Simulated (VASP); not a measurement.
# Al4C in VASP: notebook

Runs on Al4C. Level: PBEsol. Tasks: single point.

Program: VASP 6.6.1. These are calculated values, not measurements. Logs are shortened: lines on timing, memory, paths and dates and some standing lists are left out, and cuts for length are marked.

## 1. The cell of the first run

The cell holds a slab with vacuum, 5 atoms: a = 2.839 Å, b = 4.015 Å, c = 19.716 Å, α = 90.00°, β = 90.00°, γ = 90.00°.

## 2. Single point, PBEsol

INCAR

```
ALGO     = Normal         # electronic algorithm
DIPOL    = 0.5 0.5 0.352
EDIFF    = 1E-6           # SCF threshold, eV
ENCUT    = 520            # plane-wave cutoff, eV
GGA      = PS             # functional
GGA_COMPAT= F            
IDIPOL   = 3            
ISIF     = 2              # what is computed and relaxed
ISMEAR   = 0              # smearing method
LASPH    = T              # aspherical terms in the spheres
LCHARG   = F              # write CHGCAR
LDIPOL   = T            
LREAL    = F              # projectors in reciprocal space
LWAVE    = F              # write WAVECAR
NBANDS   = 16             # bands
NELM     = 120            # most SCF steps
NELMDL   = -8           
PREC     = Accurate       # precision mode
SIGMA    = 0.1            # smearing width, eV
```

KPOINTS

```
k-points
0
Gamma
  9 7 1
```

POSCAR

```
Al4C
1.0
    2.8390753325      0.0000000000      0.0000000000
    0.0000000000      4.0150588398      0.0000000000
    0.0000000000      0.0000000000     19.7163007654
Al C
4 1
Direct
    0.5000000000      0.5000000000      0.2028778140
    0.0000000000      0.0000000000      0.2748759887
    0.5000000000      0.5000000000      0.3489712107
    0.0000000000      0.0000000000      0.4167262847
    0.0000000000      0.1000000000      0.5148281279
```

Potentials or basis: VASP PAW PBE potentials, release 64 (Al, C).

Launch:

```sh
cat potpaw_PBE.64/Al/POTCAR potpaw_PBE.64/C/POTCAR > POTCAR
mpirun -np 1 vasp_std > vasp.out
```

OUTCAR:

```text
EDIFF = 1E-6
   ENCUT = 520
   GGA = PS
   ISIF = 2
   ISMEAR = 0
   LASPH = T
   LREAL = F
   NELM = 120
   NELMDL = -8
   PREC = Accurate

 ion  position               nearest neighbor table
   1  0.500  0.500  0.203-   2 2.84   2 2.84   2 2.84   2 2.84   3 2.88
   2  0.000  0.000  0.275-   4 2.80   1 2.84   1 2.84   1 2.84   1 2.84   3 2.86   3 2.86   3 2.86
                             3 2.86
   3  0.500  0.500  0.349-   4 2.80   4 2.80   4 2.80   4 2.80   2 2.86   2 2.86   2 2.86   2 2.86
                             1 2.88
   4  0.000  0.000  0.417-   5 1.98   2 2.80   3 2.80   3 2.80   3 2.80   3 2.80
   5  0.000  0.100  0.515-   4 1.98

  LATTYP: Found a simple orthorhombic cell.
 ALAT       =     2.8390753325
 B/A-ratio  =     1.4142135624
 C/A-ratio  =     6.9446205036

  Lattice vectors:

 A1 = (   2.8390753325,   0.0000000000,   0.0000000000)
 A2 = (   0.0000000000,   4.0150588398,   0.0000000000)
 A3 = (   0.0000000000,   0.0000000000,  19.7163007654)

Analysis of symmetry for initial positions (statically):
=====================================================================
 Subroutine PRICEL returns:
 Original cell was already a primitive cell.

 Routine SETGRP: Setting up the symmetry group for a
 simple orthorhombic supercell.

 Subroutine GETGRP returns: Found  2 space group operations
 (whereof  2 operations were pure point group operations)
 out of a pool of  8 trial point group operations.

The static configuration has the point symmetry C_1h.

Analysis of symmetry for dynamics (positions and initial velocities):
=====================================================================
 Subroutine PRICEL returns:
 Original cell was already a primitive cell.

 Routine SETGRP: Setting up the symmetry group for a
 simple orthorhombic supercell.

 Subroutine GETGRP returns: Found  2 space group operations
 (whereof  2 operations were pure point group operations)
 out of a pool of  8 trial point group operations.

The dynamic configuration has the point symmetry C_1h.

 Subroutine INISYM returns: Found  2 space group operations
 (whereof  2 operations are pure point group operations),
 and found     1 'primitive' translations

----------------------------------------------------------------------------------------

                                     Primitive cell

  volume of cell :     224.7472

  direct lattice vectors                    reciprocal lattice vectors
     2.839075333  0.000000000  0.000000000     0.352227357  0.000000000  0.000000000
     0.000000000  4.015058840  0.000000000     0.000000000  0.249062352  0.000000000
     0.000000000  0.000000000 19.716300765     0.000000000  0.000000000  0.050719454

  length of vectors
     2.839075333  4.015058840 19.716300765     0.352227357  0.249062352  0.050719454

  position of ions in fractional coordinates (direct lattice)
     0.500000000  0.500000000  0.202877814
     0.000000000  0.000000000  0.274875989
     0.500000000  0.500000000  0.348971211
     0.000000000  0.000000000  0.416726285
     0.000000000  0.100000000  0.514828128

  ion indices of the primitive-cell ions
   primitive index   ion index
                 1           1
                 2           2
                 3           3
                 4           4
                 5           5

----------------------------------------------------------------------------------------

 KPOINTS: k-points

Automatic generation of k-mesh.
 Grid dimensions read from file:
 generate k-points for:    9    7    1

 Generating k-lattice:

  Cartesian coordinates                     Fractional coordinates (reciprocal lattice)
     0.039136373  0.000000000  0.000000000     0.111111111  0.000000000  0.000000000
     0.000000000  0.035580336  0.000000000     0.000000000  0.142857143  0.000000000
     0.000000000  0.000000000  0.050719454     0.000000000  0.000000000  1.000000000

  Length of vectors
     0.039136373  0.035580336  0.050719454

  Shift w.r.t. Gamma in fractional coordinates (k-lattice)
     0.000000000  0.000000000  0.000000000

 Subroutine IBZKPT returns following result:
 ===========================================

 Found     20 irreducible k-points:

 Following reciprocal coordinates:
            Coordinates               Weight
  0.000000  0.000000  0.000000      1.000000
  0.111111  0.000000  0.000000      2.000000
  0.222222  0.000000  0.000000      2.000000
  0.333333  0.000000  0.000000      2.000000
  0.444444  0.000000  0.000000      2.000000
  0.000000  0.142857  0.000000      2.000000
[... 12 lines left out ...]
  0.333333  0.428571  0.000000      4.000000
  0.444444  0.428571  0.000000      4.000000
   k-points           NKPTS =     20   k-points in BZ     NKDIM =     20   number of bands    NBANDS=     16
   number of dos      NEDOS =    301   number of ions     NIONS =      5
   total plane-waves  NPLWV = 108000
   dimension x,y,z NGX =    24 NGY =   30 NGZ =  150
   dimension x,y,z NGXF=    48 NGYF=   60 NGZF=  300
   ions per type =               4   1
   NGX,Y,Z   is equivalent  to a cutoff of  14.05, 12.42, 12.65 a.u.
   NGXF,Y,Z  is equivalent  to a cutoff of  28.11, 24.84, 25.30 a.u.
 SYSTEM =  unknown system
   PREC   = accura    normal or accurate (medium, high low for compatibility)
   ISTART =      0    job   : 0-new  1-cont  2-samecut
   ICHARG =      2    charge: 1-file 2-atom 10-const
   ISPIN  =      1    spin polarized calculation?
   LNONCOLLINEAR =      F non collinear calculations
   LSORBIT =      F    spin-orbit coupling
   LASPH  =      T    aspherical Exc in radial PAW
   ENCUT  =  520.0 eV  38.22 Ry    6.18 a.u.   5.28  7.47 36.66*2*pi/ulx,y,z
   NELM   =    120;   NELMIN=  2; NELMDL= -8     # of ELM steps
   EDIFF  = 0.1E-05   stopping-criterion for ELM
   LREAL  =      F    real-space projection
   EDIFFG = 0.1E-04   stopping-criterion for IOM
   NSW    =      0    number of steps for IOM
   IBRION =     -1    ionic relax: 0-MD 1-quasi-New 2-CG
   NFREE  =      0    steps in history (QN), initial steepest desc. (CG)
   ISIF   =      2    stress and relaxation
   ISYM   =      2    0-nonsym 1-usesym 2-fastsym
   POTIM  = 0.5000    time-step for ionic-motion
   TEBEG  =    0.0;   TEEND  =   0.0 temperature during run
   PSTRESS=    0.0 pullay stress
   NELECT =      16.0000    total number of electrons
   NUPDOWN=      -1.0000    fix difference up-down
   EMIN   =  10.00;   EMAX   =-10.00  energy-range for DOS
   EFERMI =   0.00;   METHOD = LEGACY
   ISMEAR =     0;   SIGMA  =   0.10  broadening in eV -4-tet -1-fermi 0-gaus
   EFERMI_NEDOS =   21; number of points for ismear=-14 and -15
   IALGO  =     38    algorithm
   IMIX   =      4    mixing-type and parameters
     AMIX     =   0.40;   BMIX     =  1.00
     AMIX_MAG =   1.60;   BMIX_MAG =  1.00
  volume/ion in A,a.u.               =      44.95       303.33
  Fermi-wavevector in a.u.,A,eV,Ry     =   0.678500  1.282180  6.263615  0.460363
  Thomas-Fermi vector in A             =   1.756422
   LORBIT       =      0    0 simple, 1 ext, 2 COOP (PROOUT), +10 PAW based schemes
   GGA     = PS    functional components
   LHFCALC =     F    Hartree Fock is set to
   AEXX    =    0.0000 exact exchange contribution
   IVDW    =     0    specifies the selected vdW correction
   LEPSILON=     F    determine dielectric tensor
   LRPA    =     F    only Hartree local field effects (RPA)
 non-spin polarized calculation
 Gauss-broadening in eV      SIGMA  =   0.10
  energy-cutoff  :      520.00
  volume of cell :      224.75
 maximum number of plane-waves:      6077
 NGX is ok and might be reduce to    24
   NGX = 11   NGY = 15   NGZ = 73

 number of electron      16.0000001 magnetization

 dipolmoment           0.000000      0.000000      0.194214 electrons x Angstroem

 Free energy of the ion-electron system (eV)
  ---------------------------------------------------
  ext. energy  EPLUGINS =         0.00000000
  ---------------------------------------------------
  free energy    TOTEN  =       -18.85153454 eV

  energy without entropy =      -18.83295807  energy(sigma->0) =      -18.84224630

 E-fermi :  -1.1762     XC(G=0):  -4.5766

 val. band max:       -1.2116357038   @ k =   0.4444   0.4286   0.0000
 cond. band min:      -1.1488756733   @ k =   0.2222   0.2857   0.0000
 fundamental gap:      0.0627600305
 Fermi energy:        -1.1761773445

 k-point     1 :       0.0000    0.0000    0.0000
  band No.  band energies     occupation
      1     -11.6890      2.00000
      2     -10.7960      2.00000
      3      -8.5938      2.00000
      4      -5.1501      2.00000
      5      -3.2674      2.00000
      6      -2.6082      2.00000
[... 8 lines left out ...]
     15       3.7992      0.00000
     16       4.5824      0.00000

 k-point     2 :       0.1111    0.0000    0.0000
  band No.  band energies     occupation
      1     -11.4843      2.00000
      2     -10.6277      2.00000
      3      -8.3856      2.00000
      4      -4.9457      2.00000
      5      -3.0623      2.00000
      6      -2.4521      2.00000
[... 8 lines left out ...]
     15       3.2288      0.00000
     16       4.2709      0.00000

 k-point     3 :       0.2222    0.0000    0.0000
  band No.  band energies     occupation
      1     -10.9021      2.00000
      2     -10.1229      2.00000
      3      -7.7640      2.00000
      4      -4.3469      2.00000
      5      -2.4488      2.00000
      6      -2.0451      2.00000
[... 8 lines left out ...]
     15       3.4395      0.00000
     16       3.8466      0.00000

 k-point     4 :       0.3333    0.0000    0.0000
  band No.  band energies     occupation
      1     -10.1102      2.00000
      2      -9.2319      2.00000
      3      -6.7429      2.00000
      4      -3.6656      2.00000
      5      -3.4686      2.00000
      6      -2.1145      2.00000
[... 8 lines left out ...]
     15       3.1974      0.00000
     16       4.2468      0.00000

 k-point     5 :       0.4444    0.0000    0.0000
  band No.  band energies     occupation
      1      -9.5159      2.00000
      2      -7.8313      2.00000
      3      -5.9585      2.00000
      4      -5.3469      2.00000
      5      -3.8294      2.00000
      6      -2.4957      2.00000
[... 8 lines left out ...]
     15       2.6099      0.00000
     16       3.4650      0.00000

 k-point     6 :       0.0000    0.1429    0.0000
  band No.  band energies     occupation
      1     -11.5426      2.00000
      2     -10.7068      2.00000
      3      -8.4393      2.00000
      4      -5.0653      2.00000
      5      -4.8890      2.00000
      6      -2.6490      2.00000
[... 8 lines left out ...]
     15       3.9270      0.00000
     16       5.1134      0.00000
[... 191 lines left out ...]
 k-point    17 :       0.1111    0.4286    0.0000
  band No.  band energies     occupation
      1     -10.7711      2.00000
      2      -9.4581      2.00000
      3      -8.2619      2.00000
      4      -6.9215      2.00000
      5      -5.7240      2.00000
      6      -3.6527      2.00000
[... 8 lines left out ...]
     15       4.8526      0.00000
     16       5.6617      0.00000

 k-point    18 :       0.2222    0.4286    0.0000
  band No.  band energies     occupation
      1     -10.3584      2.00000
      2      -8.8167      2.00000
      3      -7.6140      2.00000
      4      -6.2772      2.00000
      5      -5.0979      2.00000
      6      -3.0639      2.00000
[... 8 lines left out ...]
     15       3.5933      0.00000
     16       4.6948      0.00000

 k-point    19 :       0.3333    0.4286    0.0000
  band No.  band energies     occupation
      1      -9.7947      2.00000
      2      -7.7485      2.00000
      3      -6.5436      2.00000
      4      -5.2274      2.00000
      5      -4.0980      2.00000
      6      -2.3423      2.00000
[... 8 lines left out ...]
     15       2.7652      0.00000
     16       4.1080      0.00000

 k-point    20 :       0.4444    0.4286    0.0000
  band No.  band energies     occupation
      1      -9.3371      2.00000
      2      -6.2661      2.00000
      3      -5.1057      2.00000
      4      -4.3601      2.00000
      5      -3.8680      2.00000
      6      -3.2389      2.00000
[... 8 lines left out ...]
     15       2.0078      0.00000
     16       3.8041      0.00000

------------------------ aborting loop because EDIFF is reached ----------------------------------------

 vacuum level on the upper side and lower side of the slab       (xc-potential included)         1.483        -1.517

  FORCE on cell =-STRESS in cart. coord.  units (eV):
  Direction    XX          YY          ZZ          XY          YZ          ZX
  --------------------------------------------------------------------------------------
  -------------------------------------------------------------------------------------
  Total       -5.3961867     -0.4532557     -0.6331568      0.0000000     -0.0965800      0.0000000
  in kB      -38.4683255     -3.2311687     -4.5136473      0.0000000     -0.6884995      0.0000000
  external PRESSURE =     -15.4043805 kB  Pullay stress =       0.0000000 kB

 VOLUME and BASIS-vectors are now :
 -----------------------------------------------------------------------------
  energy-cutoff  :      520.00
  volume of cell :      224.75
      direct lattice vectors                 reciprocal lattice vectors
     2.839075333  0.000000000  0.000000000     0.352227357  0.000000000  0.000000000
     0.000000000  4.015058840  0.000000000     0.000000000  0.249062352  0.000000000
     0.000000000  0.000000000 19.716300765     0.000000000  0.000000000  0.050719454

 POSITION                                       TOTAL-FORCE (eV/Angst)
 -----------------------------------------------------------------------------------
      1.41954      2.00753      4.00000         0.000000      0.055602      0.364973
      0.00000      0.00000      5.41954         0.000000     -0.006365     -0.231444
      1.41954      2.00753      6.88042         0.000000      0.057359     -0.159069
      0.00000      0.00000      8.21630         0.000000     -0.208352      0.005233
      0.00000      0.40151     10.15051         0.000000      0.101757      0.020307
 -----------------------------------------------------------------------------------
    total drift:                               -0.000000      0.000013     -0.000051

  FREE ENERGIE OF THE ION-ELECTRON SYSTEM (eV)
  ---------------------------------------------------
  free  energy   TOTEN  =       -18.8515345410 eV

  energy  without entropy=      -18.8329580684  energy(sigma->0) =      -18.84224630

 vacuum level on the upper side and lower side of the slab         5.886         2.767
```

Wall time 1.8 min (1 thread of Intel Xeon 8481C, shared host); peak memory 0.35 GiB.

What came out:

```
Free energy            : -18.8515 eV
Largest force          : 0.369 eV/Å
Band gap on the k mesh : zero (bands 8 and 9 overlap by 0.78 eV)
```

Forces in eV/Å, atoms in the order of the input:
```
Al   0.000  0.056  0.365
Al   0.000 -0.006 -0.231
Al   0.000  0.057 -0.159
Al   0.000 -0.208  0.005
C    0.000  0.102  0.020
```

Caveat: the PAW data sets were made with another functional, which shifts forces and pressure a little.

## 3. Single point, PBEsol

INCAR

```
PREC = Accurate
ENCUT = 520
EDIFF = 1E-6
ISMEAR = 0
SIGMA = 0.1
LREAL = False
LASPH = True
NELM = 120
ALGO = Normal
ISIF = 2
LWAVE = False
LCHARG = False
LDIPOL = True
IDIPOL = 3
DIPOL = 0.5 0.5 0.337
GGA = PS
NBANDS = 16
GGA_COMPAT = False
NELMDL = -8
```

KPOINTS

```
Automatic mesh
0
Gamma
  9 7 1
```

POSCAR: that of step 2 with these lines changed.

```diff
@@ -12,2 +12,2 @@
     0.0000000000      0.0000000000      0.4167262847
-    0.0000000000      0.1000000000      0.5148281279
+    0.5000000000      0.4000000000      0.4437929530
```

Potentials or basis: VASP PAW PBE potentials, release 64 (Al, C).

Launch:

```sh
cat potpaw_PBE.64/Al/POTCAR potpaw_PBE.64/C/POTCAR > POTCAR
mpirun -np 1 vasp_std > vasp.out
```

Run time: 2.4 min. Hardware: 1 thread of Intel Xeon 8481C, shared host; peak memory 0.34 GiB.

It converged, with:

| Property | Result |
| --- | --- |
| Free energy | -21.7055 eV |
| Largest force | 1.772 eV/Å |
| Band gap on the k mesh | zero (bands 8 and 9 overlap by 1.26 eV) |

Forces in eV/Å, atoms in the order of the input:
```
Al   0.000 -0.007  0.385
Al   0.000 -0.255 -0.118
Al   0.000  0.492 -1.702
Al   0.000  0.801  1.407
C    0.000 -1.031  0.027
```

Levels at points of the mesh, in eV from the Fermi level:
```tsv
k point	band 6	band 7	band 8	band 9	band 10	band 11
(0.00, 0.00, 0.00)	-2.65	-1.18	-0.15	0.39	1.36	2.04
```

Caveat: the PAW data sets were made with another functional, which shifts forces and pressure a little.

## 4. Single point, PBEsol

INCAR

```
SYSTEM = Al4C
PREC = Accurate
ENCUT = 520
EDIFF = 1E-6
ISMEAR = 0
SIGMA = 0.1
LREAL = .FALSE.
LASPH = .TRUE.
NELM = 120
ALGO = Normal
ISIF = 2
LWAVE = .FALSE.
LCHARG = .FALSE.
LDIPOL = .TRUE.
IDIPOL = 3
DIPOL = 0.5 0.5 0.348
GGA = PS
NBANDS = 16
GGA_COMPAT = .FALSE.
NELMDL = -8
```

KPOINTS

```
regular mesh
0
G
  9 7 1
  0 0 0
```

POSCAR: that of step 3 with these lines changed.

```diff
@@ -12,2 +12,2 @@
     0.0000000000      0.0000000000      0.4167262847
-    0.5000000000      0.4000000000      0.4437929530
+    0.3333333333      0.0000000000      0.4988590515
```

Launch:

```sh
cat potpaw_PBE.64/Al/POTCAR potpaw_PBE.64/C/POTCAR > POTCAR
mpirun -np 1 vasp_std > vasp.out
```

Run time: 2.9 min. Hardware: 1 thread of Intel Xeon 8481C, shared host; peak memory 0.35 GiB.

The run converged. Its results:

```
Free energy            : -19.4875 eV
Largest force          : 1.877 eV/Å
Band gap on the k mesh : zero (bands 8 and 9 overlap by 1.27 eV)
```

Forces on the atoms (eV/Å):
```
Al   0.001  0.000  0.300
Al  -0.019  0.000 -0.145
Al  -0.090  0.000 -0.043
Al  -1.769  0.000 -0.128
C    1.877  0.000  0.016
```

Levels at points of the mesh, in eV from the Fermi level:
| k point | band 6 | band 7 | band 8 | band 9 | band 10 | band 11 |
| --- | --- | --- | --- | --- | --- | --- |
| (0.00, 0.00, 0.00) | -1.16 | -0.50 | -0.40 | 0.79 | 1.10 | 2.28 |

Caveat: the PAW data sets were made with another functional, which shifts forces and pressure a little.

## 5. Summary

| cell | gap on the mesh (eV) | largest force (eV/Å) |
| --- | --- | --- |
| as given, atomic positions A | none | 0.37 |
| as given, atomic positions B | none | 1.77 |
| as given, atomic positions C | none | 1.88 |

Alike in all rows: task single point; level PBEsol; potentials or basis VASP PAW PBE potentials, release 64 (Al, C); no spin polarisation; k mesh 9 × 7 × 1; cutoff (eV) 520; smearing gaussian 0.1 eV.

Caveats: the PAW data sets were made with another functional, which shifts forces and pressure a little.

Absolute energies hang on the potentials; compare differences alone.

The gap in the log of VASP goes by the Fermi energy; the results here count the filled bands.